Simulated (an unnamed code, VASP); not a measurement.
Sc3As in VASP and in the unnamed code

```
CELL_PARAMETERS angstrom
-2.86720 2.86720 2.86720
2.86720 -2.86720 2.86720
2.86720 2.86720 -2.86720
ATOMIC_POSITIONS crystal
Sc 0.00000 0.50000 0.50000
Sc 0.50000 0.00000 0.50000
Sc 0.50000 0.50000 0.00000
As 0.00000 0.00000 0.00000
```

Change from the starting cell: species swapped into the Sb3Au type (Im-3m, No. 229).

Alike in both runs: functional PBE; k mesh 4 × 4 × 4; occupations gaussian, width 0.1 eV; no spin polarisation.

The unnamed code relaxed the structure, and its values are those at the end. VASP's run is a single point on that final structure, the one shown.

|  | VASP | unnamed code |
| --- | --- | --- |
| version | VASP 6.6.1 | unnamed code |
| potentials or method | VASP PAW PBE potentials, release 64 (Sc_sv, As) | scalar-relativistic, plane waves, PAW |
| plane-wave cutoff (eV) | 520 | 420 |
| valence electrons in the cell | 38 | 48 |

The unnamed code gave:

* gap on the k mesh at the Fermi level (eV): none
* pressure (GPa): 0.2

Q: Which values does VASP return?

A: gap on the k mesh at the Fermi level (eV): none; pressure (GPa): 0.3.

A gap of «none» marks a metal or a gap that the smearing closes. VASP's potentials hold 38 valence electrons a cell and the unnamed code's 48, so a difference there can come from the potentials and not from the codes.

The k mesh is coarse, so the values compare programs but aren't converged.

Cost of the runs:

- unnamed code: 3.9 s of wall time on 1 thread of an Intel Xeon 6975P-C (Granite Rapids), started by `dft run input.yaml --threads 1 --pin off --max-ram 2560MiB --backend cpu --events-out ev --progress --plain --runs-dir out`.

Each run was timed once on a shared host, so it is rough. The unnamed code's time covers its whole relaxation, of 4 steps. The unnamed code was a development build. These times show the scale of the cost.
